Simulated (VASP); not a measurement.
Wanted: the native input for a VASP 6.6.1 run.

| Quantity | Value |
| --- | --- |
| Task | single point |
| Functional | PBE |
| Potentials or basis | VASP PAW PBE potentials, release 64 (Al, B, P) |
| Cutoff | 500 eV |
| k mesh | 5 × 3 × 3 |
| Occupations | gaussian, width 0.2 eV |
| Spin | no spin polarisation |
| Dipole correction | no |
| Further INCAR settings | ALGO = Normal; EDIFF = 1e-06; NBANDS = 23 |

The structure of Al4B3P lies in POSCAR:

```
Al4B3P
1.0
    3.2899197256     -0.0013908919     -0.0183549518
    0.0000178370      5.7066539014      0.0934512223
    0.0297509116      1.7839208445      5.4670930837
Al B P
4 3 1
Direct
    0.9999309268      0.2140717813      0.2848916860
    0.5001944911      0.2297332749      0.7335967381
    0.4998055089      0.7702667251      0.2664032619
    0.0000690732      0.7859282187      0.7151083140
    0.0000000000      0.0000000000      0.0000000000
    0.5000000000      0.0000000000      0.5000000000
    0.0000000000      0.5000000000      0.5000000000
    0.5000000000      0.5000000000      0.0000000000
```

The cell was generated, and may not be a known phase.

These files were run (other wordings do the same):

INCAR

```
ALGO = Normal ; EDIFF = 1E-6
ENCUT = 500 ; GGA = PE
GGA_COMPAT = F ; ISIF = 2
ISMEAR = 0 ; LASPH = T
LCHARG = F ; LREAL = F
LWAVE = F ; NBANDS = 23
NELM = 120 ; PREC = Accurate
SIGMA = 0.2
```

KPOINTS

```
k-points
0
Gamma
  5 3 3
```

Potentials or basis: VASP PAW PBE potentials, release 64 (Al, B, P).

Command:

```sh
$ cat potpaw_PBE.64/Al/POTCAR potpaw_PBE.64/B/POTCAR potpaw_PBE.64/P/POTCAR > POTCAR
$ mpirun -np 1 vasp_std > vasp.out
```

It gave:

| Quantity | Value |
| --- | --- |
| Pressure | -0.1 GPa |
| Largest force | 0.064 eV/Å |
| Band gap on the k mesh | zero (bands 13 and 14 overlap by 2.96 eV) |

Caveat: the k points lie up to 0.39 Å⁻¹ apart, too coarse for converged energies and pressures of a metal.

Wall time 51 s on 1 thread of Intel Xeon 8481C (shared host), peak memory 0.21 GiB.
